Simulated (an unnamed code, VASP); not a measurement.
**Two plane-wave programs on Tl3ICl2**

```
Tl I Cl
1.0
     4.33640    0.00000    0.00000
     0.00000    4.33640    0.00000
     0.00000    0.00000   10.57081
Tl I Cl
3 1 2
Cartesian
  0.0000 0.0000 7.0925
  0.0000 0.0000 3.4436
  2.1682 2.1682 8.8179
  2.1682 2.1682 1.7528
  0.0000 0.0000 0.1002
  2.1682 2.1682 5.2201
```

Change from the starting cell: species swapped into the Dy2CuAg3 type (P4mm, No. 99).

Alike in both runs: task relaxation of cell and atoms; functional PBE; k mesh 3 × 3 × 1; occupations gaussian, width 0.15 eV; no spin polarisation.

|  | VASP | unnamed code |
| --- | --- | --- |
| version | VASP 6.6.1 | unnamed code |
| potentials or method | VASP PAW PBE potentials, release 64 (Tl_d, I, Cl) | scalar-relativistic, plane waves, PAW |
| plane-wave cutoff (eV) | 500 | 420 |
| valence electrons in the cell | 60 | 70 |

```csv
,VASP,unnamed code,unnamed code less VASP
"gap on the k mesh at the Fermi level, each at its own relaxed structure (eV)",2.81,2.80,-0.009
relaxed volume (Å³/atom),40.15,40.19,+0.039
relaxed length of the cell vector where the two differ most in proportion (Å),11.525,11.567,+0.0420
```

VASP's potentials hold 60 valence electrons a cell and the unnamed code's 70, so a difference there can come from the potentials and not from the codes.

The k mesh is coarse, so the values compare programs but aren't converged. Spin-orbit coupling is off throughout. Noted on VASP's run: the volume moved by over 15 %.

Time and hardware:

|  | VASP | unnamed code |
| --- | --- | --- |
| wall time | not given | 82 s |
| run on | 1 core | 1 thread |
| processor | Intel Xeon 8259CL | Intel Xeon at 2.5 GHz (Skylake/Cascade Lake) |
| launch command | `mpirun -np 1 vasp_std > vasp.out` | `dft run input.yaml --threads 1 --pin off --max-ram 2560MiB --backend cpu --events-out ev --progress --plain --runs-dir out` |

Each run was timed once on a host shared with other jobs, which can slow it. The unnamed code's time covers its whole relaxation, of 12 steps. The unnamed code was a development build. These times show the scale of the cost.
